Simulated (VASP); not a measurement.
## InSe: single point with PBEsol+D4

InSe, a slab with vacuum:

```
Se In
1.0
     4.01360    0.00000    0.00000
    -2.00680    3.47588    0.00000
     0.00000    0.00000   25.21000
Se In
2 2
Direct
  0.66667 0.33333 0.30257
  0.66667 0.33333 0.51336
  0.33333 0.66667 0.35279
  0.33333 0.66667 0.46259
```

```yaml
Program: VASP 6.6.1
Task: single point
Functional: PBEsol
Dispersion: D4
Potentials_or_basis: VASP PAW PBE potentials, release 64 (Se, In_d)
Cutoff: 400 eV
k_mesh: 12 × 12 × 1
Occupations: gaussian, width 0.04 eV
Spin: no spin polarisation
Dipole_correction: yes
Further_INCAR_settings: ALGO = Normal; EDIFF = 1e-06; NBANDS = 27; NELMDL = -8
```

```yaml
Largest_force: 0.066 eV/Å
Band_gap_on_the_k_mesh: 1.56 eV (least direct gap 1.64 eV)
Dispersion_energy_per_atom: -0.133 eV
```

Forces on the atoms (eV/Å):
```
Se   0.000  0.000 -0.028
Se   0.000  0.000 -0.066
In   0.000  0.000  0.057
In   0.000  0.000  0.038
```

Levels at points of the mesh, in eV from the valence-band top:
```
           k point  band 15  band 16  band 17  band 18  band 19  band 20  band 21  band 22  band 23  band 24
(0.00, 0.00, 0.00)    -0.53    -0.53    -0.43    -0.43    -0.08     1.56     2.71     5.00     5.00     5.63
(0.50, 0.00, 0.00)    -2.58    -1.61    -1.58    -1.41    -0.98     2.24     2.32     4.15     4.47     5.26
```

It took 4.9 min on 1 thread of Intel(R) Xeon(R) Processor (Emerald Rapids) (shared host), peak memory 0.4 GiB.

Caveat: the PAW data sets were made with another functional, which shifts forces and pressure a little; spin-orbit coupling is left out, which moves the levels of the heavy elements.
